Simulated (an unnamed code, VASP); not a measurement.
# BRu2: VASP beside the unnamed code

File INCAR:

```
SYSTEM = BRu2
PREC = Accurate
ENCUT = 420
EDIFF = 1E-6
ISMEAR = -1
SIGMA = 0.1
LREAL = .False.
LASPH = .True.
NELM = 200
ALGO = Normal
ISIF = 2
LWAVE = .False.
LCHARG = .True.
ISPIN = 2
MAGMOM = 0 2 -2
LORBIT = 11
LMAXMIX = 4
GGA = PE
LELF = .True.
LVHAR = .True.
NBANDS = 26
GGA_COMPAT = .False.
```

File KPOINTS:

```
Automatic mesh
0
Gamma
  1 1 1
  0 0 0
```

POSCAR

```
BRu2
1.0
   11.1815720000      0.0000000000      0.0000000000
    0.0000000000     10.7402580000      0.0000000000
    0.0000000000      0.0000000000     11.0793450000
B Ru
1 2
Direct
    0.4503532900      0.5195830700      0.4759821500
    0.5483473000      0.6805727400      0.4026834600
    0.3443298200      0.3628358000      0.5366353500
```

Input for the unnamed code:

```yaml
crystal:
  lattice:
    - [11.181572, 0.0, 0.0]
    - [0.0, 10.740258, 0.0]
    - [0.0, 0.0, 11.079345]
  atoms:
    - { symbol: B, position: [0.45035329, 0.51958307, 0.47598215] }
    - { symbol: Ru, position: [0.5483473, 0.68057274, 0.40268346], spin: 2.0 }
    - { symbol: Ru, position: [0.34432982, 0.3628358, 0.53663535], spin: -2.0 }
hamiltonian:
  xc: pbe
  pseudopotentials: { kind: nc }
kpoints:
  mp_grid: { grid: [1, 1, 1], shift: [0, 0, 0] }
magnetization:
  spin_polarized: true
scf:
  occupations: { method: fermi_dirac }
```

Alike in both runs: task single point; functional PBE; k mesh 1 × 1 × 1; collinear spin.

|  | VASP | unnamed code |
| --- | --- | --- |
| version | VASP 6.6.1 | unnamed-code development build ahead of 0.2.0 |
| potentials or method | VASP PAW PBE potentials, release 64 (B, Ru_pv), cutoff 420 eV | plane waves, scalar-relativistic |
| occupations | fermi-dirac, width 0.1 eV | fermi-dirac |

VASP gave:

| Item | Value |
| --- | --- |
| net moment per atom (μB) | 0.01 |
| size of the moment on the site where the two differ most (μB) | 2.08 |

Q: Estimate the unnamed code's values.

A: net moment per atom (μB): 0.01; size of the moment on the site where the two differ most (μB): 1.57.

Site moments also hang on the region over which each program counts them.
